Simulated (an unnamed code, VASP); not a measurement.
# One calculation of ScAl2, two programs

```xyz
6
Lattice="4.2874 -2.4754 0.0000 4.2874 2.4754 0.0000 0.0000 0.0000 4.6824" Properties=species:S:1:pos:R:3 pbc="T T T"
Sc    4.2874   -0.8251    3.5118
Sc    4.2874    0.8251    1.1706
Al    2.8583    1.6502    3.5118
Al    1.4291   -0.8251    3.5118
Al    1.4291    0.8251    1.1706
Al    2.8583   -1.6502    1.1706
```

Alike in both runs: task single point; functional PBE; k mesh 6 × 6 × 4; occupations gaussian, width 0.1 eV; no spin polarisation.

```csv
,VASP,unnamed code
version,VASP 6.6.1,unnamed code
potentials or method,"VASP PAW PBE potentials, release 64 (Sc_sv, Al), cutoff 520 eV","scalar-relativistic, plane waves, PAW"
valence electrons in the cell,34,34
```

|  | VASP | unnamed code | unnamed code less VASP |
| --- | --- | --- | --- |
| gap on the k mesh at the Fermi level (eV) | none | none | - |
| pressure (GPa) | 12.2 | 12.1 | -0.09 |
| traceless stress, the component that is largest in VASP (GPa) | 8.05 | 8.03 | -0.014 |
| rms of the force components (eV/Å) | 0.381 | 0.379 | -0.0019 |

Atom by atom the forces differ by 0.003 eV/Å (rms over components). A gap of «none» marks a metal or a gap that the smearing closes.

Run times:

|  | VASP | unnamed code |
| --- | --- | --- |
| wall time | not given | 12 s |
| run on | 1 core | 1 thread |
| processor | Intel Xeon 8259CL | Intel Xeon at 2.5 GHz (Skylake/Cascade Lake) |
| launch command | `mpirun -np 1 vasp_std > vasp.out` | `dft run input.yaml --threads 1 --pin off --max-ram 2560MiB --backend cpu --events-out ev --progress --plain --runs-dir out` |

Each time is that of a single run on a host shared with other jobs, which can slow it. A run may also have computed things that aren't shown. The unnamed code was a development build.
